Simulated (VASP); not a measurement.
# TiO2 (I4_1/amd) in VASP: a series of runs

Runs on TiO2. Level: r2SCAN. Tasks: single point.

Everything below comes from runs of VASP 6.6.1. Logs are shortened: lines on timing, memory, paths and dates and some standing lists are left out, and cuts for length are marked.

## 1. The cell of the first run

The structure is tetragonal, space group I4_1/amd (No. 141). Conventional cell: a = 3.891 Å, b = 3.891 Å, c = 9.226 Å, α = 90.00°, β = 90.00°, γ = 90.00°. Within 2.6 Å of Ti (site symmetry -4m2) lie 6 O at 1.95 to 1.98 Å. Within 2.6 Å of O (site symmetry 2mm) lie 3 Ti at 1.95 to 1.98 Å and 2 O at 2.52 Å.

## 2. Single point, r2SCAN (biaxial strain in the a-b plane: +3.0 %, then relaxed in part)

Input file POSCAR:

```
TiO2
1.0
    3.8910402482      0.0000000000      0.0000000000
    0.0000000000      3.8910402482      0.0000000000
    0.0000000000      0.0000000000      9.2261311101
Ti O
4 8
Direct
    0.0000000000      0.5000000000      0.7500000000
    0.5000000000      0.5000000000      0.0000000000
    0.5000000000      0.0000000000      0.2500000000
    0.0000000000      0.0000000000      0.5000000000
    0.0000000000      0.5000000000      0.9618765971
    0.5000000000      0.5000000000      0.7881234029
    0.5000000000      0.0000000000      0.0381234029
    0.0000000000      0.0000000000      0.7118765971
    0.5000000000      0.0000000000      0.4618765971
    0.0000000000      0.0000000000      0.2881234029
    0.0000000000      0.5000000000      0.5381234029
    0.5000000000      0.5000000000      0.2118765971
```

Input file INCAR.step1:

```
SYSTEM = TiO2
  ALGO = Normal
  EDIFF = 1E-4
  ENCUT = 520
  GGA = PE
  ISMEAR = 0
  LASPH = .True.
  LCHARG = .False.
  LREAL = .False.
  LWAVE = .True.
  NBANDS = 60
  NELM = 80
  PREC = Accurate
  SIGMA = 0.02
```

Input file INCAR.step2:

```
SYSTEM = TiO2
  ALGO = Normal
  EDIFF = 1E-7
  ENCUT = 520
  ISIF = 2
  ISMEAR = 0
  ISTART = 1
  LASPH = .True.
  LCHARG = .False.
  LMIXTAU = .True.
  LREAL = .False.
  LWAVE = .False.
  METAGGA = R2SCAN
  NBANDS = 60
  NELM = 80
  PREC = Accurate
  SIGMA = 0.02
```

Input file KPOINTS:

```
k-points
0
Gamma
  6 6 4
  0 0 0
```

Potentials or basis: VASP PAW PBE potentials, release 64 (Ti_sv, O).

Run with:

```
$ cat potpaw_PBE.64/Ti_sv/POTCAR potpaw_PBE.64/O/POTCAR > POTCAR
$ cp INCAR.step1 INCAR
$ mpirun -np 1 vasp_std > vasp.out
$ cp INCAR.step2 INCAR
$ mpirun -np 1 vasp_std > vasp.out
```

OUTCAR:

```text
SYSTEM = TiO2
   EDIFF = 1E-7
   ENCUT = 520
   ISIF = 2
   ISMEAR = 0
   ISTART = 1
   LASPH = .True.
   LREAL = .False.
   METAGGA = R2SCAN
   NELM = 80
   PREC = Accurate

 ion  position               nearest neighbor table
   1  0.000  0.500  0.750-   5 1.95  11 1.95   8 1.98   6 1.98   8 1.98   6 1.98
   2  0.500  0.500  0.000-   6 1.95  12 1.95   7 1.98   5 1.98   7 1.98   5 1.98
   3  0.500  0.000  0.250-   7 1.95   9 1.95  10 1.98  12 1.98  12 1.98  10 1.98
   4  0.000  0.000  0.500-   8 1.95  10 1.95   9 1.98  11 1.98  11 1.98   9 1.98
   5  0.000  0.500  0.962-   1 1.95   2 1.98   2 1.98
   6  0.500  0.500  0.788-   2 1.95   1 1.98   1 1.98
   7  0.500  0.000  0.038-   3 1.95   2 1.98   2 1.98
   8  0.000  0.000  0.712-   4 1.95   1 1.98   1 1.98
   9  0.500  0.000  0.462-   3 1.95   4 1.98   4 1.98
  10  0.000  0.000  0.288-   4 1.95   3 1.98   3 1.98
  11  0.000  0.500  0.538-   1 1.95   4 1.98   4 1.98
  12  0.500  0.500  0.212-   2 1.95   3 1.98   3 1.98

  LATTYP: Found a simple tetragonal cell.
 ALAT       =     3.8910402482
 C/A-ratio  =     2.3711219935

  Lattice vectors:

 A1 = (   3.8910402482,   0.0000000000,   0.0000000000)
 A2 = (   0.0000000000,   3.8910402482,   0.0000000000)
 A3 = (   0.0000000000,   0.0000000000,   9.2261311101)

Analysis of symmetry for initial positions (statically):
=====================================================================
 Subroutine PRICEL returns following result:

  LATTYP: Found a body centered tetragonal cell.
 ALAT       =     3.8910402482
 C/A-ratio  =     2.3711219935

  Lattice vectors:

 A1 = (   1.9455201241,  -1.9455201241,  -4.6130655551)
 A2 = (  -1.9455201241,   1.9455201241,  -4.6130655550)
 A3 = (   1.9455201241,   1.9455201241,   4.6130655550)

   2 primitive cells build up your supercell.

 Routine SETGRP: Setting up the symmetry group for a
 simple tetragonal supercell.

 Subroutine GETGRP returns: Found 16 space group operations
 (whereof  8 operations were pure point group operations)
 out of a pool of 16 trial point group operations.

The static configuration has the point symmetry D_2d.
 The point group associated with its full space group is D_4h.

Analysis of symmetry for dynamics (positions and initial velocities):
=====================================================================
 Subroutine PRICEL returns following result:

  LATTYP: Found a body centered tetragonal cell.
 ALAT       =     3.8910402482
 C/A-ratio  =     2.3711219935

  Lattice vectors:

 A1 = (   1.9455201241,  -1.9455201241,  -4.6130655551)
 A2 = (  -1.9455201241,   1.9455201241,  -4.6130655550)
 A3 = (   1.9455201241,   1.9455201241,   4.6130655550)

   2 primitive cells build up your supercell.

 Routine SETGRP: Setting up the symmetry group for a
 simple tetragonal supercell.

 Subroutine GETGRP returns: Found 16 space group operations
 (whereof  8 operations were pure point group operations)
 out of a pool of 16 trial point group operations.

The dynamic configuration has the point symmetry D_2d.
 The point group associated with its full space group is D_4h.

 Subroutine INISYM returns: Found 16 space group operations
 (whereof  8 operations are pure point group operations),
 and found     2 'primitive' translations

----------------------------------------------------------------------------------------

                                     Primitive cell

  volume of cell :      69.8427

  direct lattice vectors                    reciprocal lattice vectors
     1.945520124 -1.945520124 -4.613065555     0.257000683  0.000000000 -0.108387794
    -1.945520124  1.945520124 -4.613065555    -0.000000000  0.257000683 -0.108387794
     1.945520124  1.945520124  4.613065555     0.257000683  0.257000683  0.000000000

  length of vectors
     5.371263438  5.371263438  5.371263438     0.278921611  0.278921611  0.363453851

  position of ions in fractional coordinates (direct lattice)
     0.250000000  0.750000000  0.500000000
     0.500000000  0.500000000  1.000000000
     0.038123403  0.538123403  0.500000000
     0.711876597  0.711876597  1.000000000
     0.461876597  0.961876597  0.500000000
     0.288123403  0.288123403  0.000000000

  ion indices of the primitive-cell ions
   primitive index   ion index
                 1           1
                 2           2
                 3           5
                 4           6
                 5          11
                 6           8

----------------------------------------------------------------------------------------

 KPOINTS: k-points

Automatic generation of k-mesh.
 Grid dimensions read from file:
 generate k-points for:    6    6    4

 Generating k-lattice:

  Cartesian coordinates                     Fractional coordinates (reciprocal lattice)
     0.042833447  0.000000000  0.000000000     0.166666667  0.000000000  0.000000000
     0.000000000  0.042833447  0.000000000     0.000000000  0.166666667  0.000000000
     0.000000000  0.000000000  0.027096949     0.000000000  0.000000000  0.250000000

  Length of vectors
     0.042833447  0.042833447  0.027096949

  Shift w.r.t. Gamma in fractional coordinates (k-lattice)
     0.000000000  0.000000000  0.000000000

 Subroutine IBZKPT returns following result:
 ===========================================

 Found     30 irreducible k-points:

 Following reciprocal coordinates:
            Coordinates               Weight
  0.000000  0.000000  0.000000      1.000000
  0.166667  0.000000  0.000000      4.000000
  0.333333  0.000000  0.000000      4.000000
  0.500000  0.000000  0.000000      2.000000
  0.166667  0.166667  0.000000      4.000000
  0.333333  0.166667  0.000000      8.000000
[... 16 lines left out ...]
  0.333333  0.000000  0.500000      4.000000
  0.500000  0.000000  0.500000      2.000000
 [... further k-points ...]
   k-points           NKPTS =     30   k-points in BZ     NKDIM =     30   number of bands    NBANDS=     60
   number of dos      NEDOS =    301   number of ions     NIONS =     12
   total plane-waves  NPLWV =  63000
   dimension x,y,z NGX =    30 NGY =   30 NGZ =   70
   dimension x,y,z NGXF=    60 NGYF=   60 NGZF=  140
   ions per type =               4   8
   NGX,Y,Z   is equivalent  to a cutoff of  12.82, 12.82, 12.61 a.u.
   NGXF,Y,Z  is equivalent  to a cutoff of  25.64, 25.64, 25.23 a.u.
 SYSTEM =  TiO2
   PREC   = accura    normal or accurate (medium, high low for compatibility)
   ISTART =      1    job   : 0-new  1-cont  2-samecut
   ICHARG =      0    charge: 1-file 2-atom 10-const
   ISPIN  =      1    spin polarized calculation?
   LNONCOLLINEAR =      F non collinear calculations
   LSORBIT =      F    spin-orbit coupling
   LASPH  =      T    aspherical Exc in radial PAW
   ENCUT  =  520.0 eV  38.22 Ry    6.18 a.u.   7.23  7.23 17.15*2*pi/ulx,y,z
   NELM   =     80;   NELMIN=  2; NELMDL=  0     # of ELM steps
   EDIFF  = 0.1E-06   stopping-criterion for ELM
   LREAL  =      F    real-space projection
   EDIFFG = 0.1E-05   stopping-criterion for IOM
   NSW    =      0    number of steps for IOM
   IBRION =     -1    ionic relax: 0-MD 1-quasi-New 2-CG
   NFREE  =      0    steps in history (QN), initial steepest desc. (CG)
   ISIF   =      2    stress and relaxation
   ISYM   =      2    0-nonsym 1-usesym 2-fastsym
   POTIM  = 0.5000    time-step for ionic-motion
   TEBEG  =    0.0;   TEEND  =   0.0 temperature during run
   PSTRESS=    0.0 pullay stress
   NELECT =      96.0000    total number of electrons
   NUPDOWN=      -1.0000    fix difference up-down
   EMIN   =  10.00;   EMAX   =-10.00  energy-range for DOS
   EFERMI =   0.00;   METHOD = LEGACY
   ISMEAR =     0;   SIGMA  =   0.02  broadening in eV -4-tet -1-fermi 0-gaus
   EFERMI_NEDOS =   21; number of points for ismear=-14 and -15
   IALGO  =     38    algorithm
   IMIX   =      4    mixing-type and parameters
     AMIX     =   0.40;   BMIX     =  1.00
     AMIX_MAG =   1.60;   BMIX_MAG =  1.00
  volume/ion in A,a.u.               =      11.64        78.55
  Fermi-wavevector in a.u.,A,eV,Ry     =   1.444713  2.730112 28.398017  2.087195
  Thomas-Fermi vector in A             =   2.562977
   LORBIT       =      0    0 simple, 1 ext, 2 COOP (PROOUT), +10 PAW based schemes
   METAGGA = R2SCAN    functional components
   LHFCALC =     F    Hartree Fock is set to
   AEXX    =    0.0000 exact exchange contribution
   IVDW    =     0    specifies the selected vdW correction
   LEPSILON=     F    determine dielectric tensor
   LRPA    =     F    only Hartree local field effects (RPA)
 non-spin polarized calculation
 Gauss-broadening in eV      SIGMA  =   0.02
  energy-cutoff  :      520.00
  volume of cell :      139.69
 maximum number of plane-waves:      3784
 NGX is ok and might be reduce to    30

 number of electron      96.0000020 magnetization

 Free energy of the ion-electron system (eV)
  ---------------------------------------------------
  ext. energy  EPLUGINS =         0.00000000
  ---------------------------------------------------
  free energy    TOTEN  =      -139.52094532 eV

  energy without entropy =     -139.52094532  energy(sigma->0) =     -139.52094532

 E-fermi :   2.9008     XC(G=0): -11.3436

 val. band max:        2.7896250083   @ k =   0.5000   0.5000   0.0000
 cond. band min:       5.1237757232   @ k =   0.0000   0.0000   0.0000
 fundamental gap:      2.3341507149
 Fermi energy:         2.9007829337

 k-point     1 :       0.0000    0.0000    0.0000
  band No.  band energies     occupation
      1     -55.9403      2.00000
      2     -55.9081      2.00000
      3     -55.9081      2.00000
      4     -55.8757      2.00000
      5     -31.3411      2.00000
      6     -31.1531      2.00000
[... 1501 lines left out ...]
     59       7.3666      0.00000
     60       7.3666      0.00000

 [... further k-points ...]

------------------------ aborting loop because EDIFF is reached ----------------------------------------

  FORCE on cell =-STRESS in cart. coord.  units (eV):
  Direction    XX          YY          ZZ          XY          YZ          ZX
  --------------------------------------------------------------------------------------
  -------------------------------------------------------------------------------------
  Total       -7.0348591     -7.0348591      1.1088623      0.0000000      0.0000000      0.0000000
  in kB      -80.6891086    -80.6891086     12.7185365      0.0000000      0.0000000      0.0000000
  external PRESSURE =     -49.5532269 kB  Pullay stress =       0.0000000 kB

 VOLUME and BASIS-vectors are now :
 -----------------------------------------------------------------------------
  energy-cutoff  :      520.00
  volume of cell :      139.69
      direct lattice vectors                 reciprocal lattice vectors
     3.891040248  0.000000000  0.000000000     0.257000683  0.000000000  0.000000000
     0.000000000  3.891040248  0.000000000     0.000000000  0.257000683  0.000000000
     0.000000000  0.000000000  9.226131110     0.000000000  0.000000000  0.108387794

 POSITION                                       TOTAL-FORCE (eV/Angst)
 -----------------------------------------------------------------------------------
      0.00000      1.94552      6.91960        -0.000000      0.000000     -0.000000
      1.94552      1.94552      0.00000         0.000000     -0.000000     -0.000000
      1.94552      0.00000      2.30653         0.000000     -0.000000     -0.000000
      0.00000      0.00000      4.61307        -0.000000      0.000000     -0.000000
      0.00000      1.94552      8.87440         0.000000      0.000000      0.050426
      1.94552      1.94552      7.27133        -0.000000     -0.000000     -0.050426
      1.94552      0.00000      0.35173        -0.000000     -0.000000     -0.050426
      0.00000      0.00000      6.56787         0.000000      0.000000      0.050426
      1.94552      0.00000      4.26133         0.000000     -0.000000      0.050426
      0.00000      0.00000      2.65826         0.000000     -0.000000     -0.050426
      0.00000      1.94552      4.96480        -0.000000     -0.000000     -0.050426
      1.94552      1.94552      1.95480         0.000000      0.000000      0.050426
 -----------------------------------------------------------------------------------
    total drift:                                0.000000      0.000000      0.000000

  FREE ENERGIE OF THE ION-ELECTRON SYSTEM (eV)
  ---------------------------------------------------
  free  energy   TOTEN  =      -139.5209453180 eV

  energy  without entropy=     -139.5209453180  energy(sigma->0) =     -139.52094532
```

It took 20 min on 1 thread of Intel Xeon Platinum 8259CL at 2.50GHz (Skylake/Cascade Lake), shared host; peak memory 0.37 GiB.

What came out:

```yaml
Free_energy: -139.5209 eV
Pressure: -5.0 GPa
Largest_force: 0.050 eV/Å
Band_gap_on_the_k_mesh: 2.33 eV
```

Forces in eV/Å, atoms in the order of the input:
```
Ti   0.000  0.000  0.000
Ti   0.000  0.000  0.000
Ti   0.000  0.000  0.000
Ti   0.000  0.000  0.000
O    0.000  0.000  0.050
O    0.000  0.000 -0.050
O    0.000  0.000 -0.050
O    0.000  0.000  0.050
O    0.000  0.000  0.050
O    0.000  0.000 -0.050
O    0.000  0.000 -0.050
O    0.000  0.000  0.050
```

Levels at points of the mesh, in eV from the valence-band top:
```
           k point  band 44  band 45  band 46  band 47  band 48  band 49  band 50  band 51  band 52  band 53
(0.00, 0.00, 0.00)    -0.65    -0.51    -0.51    -0.23    -0.23     2.33     2.74     2.74     3.19     4.04
(0.50, 0.00, 0.00)    -1.02    -0.94    -0.94    -0.89    -0.89     3.46     3.46     3.64     3.64     3.94
(0.50, 0.50, 0.00)    -2.01     0.00     0.00     0.00     0.00     3.72     3.72     3.72     3.72     4.12
(0.00, 0.00, 0.50)    -1.02    -0.29    -0.29    -0.29    -0.29     2.45     2.45     3.05     3.05     4.03
(0.50, 0.00, 0.50)    -0.93    -0.90    -0.90    -0.57    -0.57     3.44     3.44     3.66     3.66     3.83
(0.50, 0.50, 0.50)    -1.46    -0.20    -0.20    -0.20    -0.20     3.86     3.86     3.86     3.86     3.99
```

Caveat: the cell differs from its parent crystal (biaxial strain in the a-b plane: +3.0 %, then relaxed in part); the stress differs along the axes, from -8 to 1 GPa; the PAW data sets were made with another functional, which shifts forces and pressure a little. A k mesh can miss the band edges.

(Part 1 of 2 ends here.)
